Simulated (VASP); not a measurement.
Wanted: the native input for a VASP 6.6.1 run.

```
Task                   : single point
Functional             : PBE
Potentials or basis    : VASP PAW PBE potentials, release 64 (Ca_sv, B)
Cutoff                 : 500 eV
k mesh                 : 8 × 8 × 8
Occupations            : gaussian, width 0.01 eV
Spin                   : no spin polarisation
Dipole correction      : no
Further INCAR settings : ALGO = Normal; EDIFF = 1e-06; NBANDS = 23
```

The structure of CaB6 lies in POSCAR:

```
CaB6
1.0
    4.1473557845      0.0000000000      0.0000000000
    0.0000000000      4.1473557845      0.0000000000
    0.0000000000      0.0000000000      4.1473557845
Ca B
1 6
Direct
    0.5000000000      0.5000000000      0.5000000000
    0.0000000000      0.0000000000      0.2981067930
    0.0000000000      0.0000000000      0.7018932070
    0.2981067930      0.0000000000      0.0000000000
    0.7018932070      0.0000000000      0.0000000000
    0.0000000000      0.2981067930      0.0000000000
    0.0000000000      0.7018932070      0.0000000000
```

One way to write it, as run:

INCAR

```
SYSTEM = CaB6
ALGO = Normal
EDIFF = 1E-6
ENCUT = 500
GGA = PE
GGA_COMPAT = .FALSE.
ISIF = 2
ISMEAR = 0
LASPH = .TRUE.
LCHARG = .FALSE.
LREAL = .FALSE.
LWAVE = .FALSE.
NBANDS = 23
NELM = 120
PREC = Accurate
SIGMA = 0.01
```

KPOINTS

```
k-points
0
G
  8 8 8
  0 0 0
```

Potentials or basis: VASP PAW PBE potentials, release 64 (Ca_sv, B).

Launch:

```sh
$ cat potpaw_PBE.64/Ca_sv/POTCAR potpaw_PBE.64/B/POTCAR > POTCAR
$ mpirun -np 1 vasp_std > vasp.out
```

Results of the run:

| Property | Result |
| --- | --- |
| Pressure | 0.2 GPa |
| Largest force | 0.045 eV/Å |
| Band gap on the k mesh | 0.07 eV (least direct gap 0.14 eV) |

Wall time 89 s on 1 thread of Intel(R) Xeon(R) Processor (Emerald Rapids), on a shared host, peak memory 0.19 GiB.
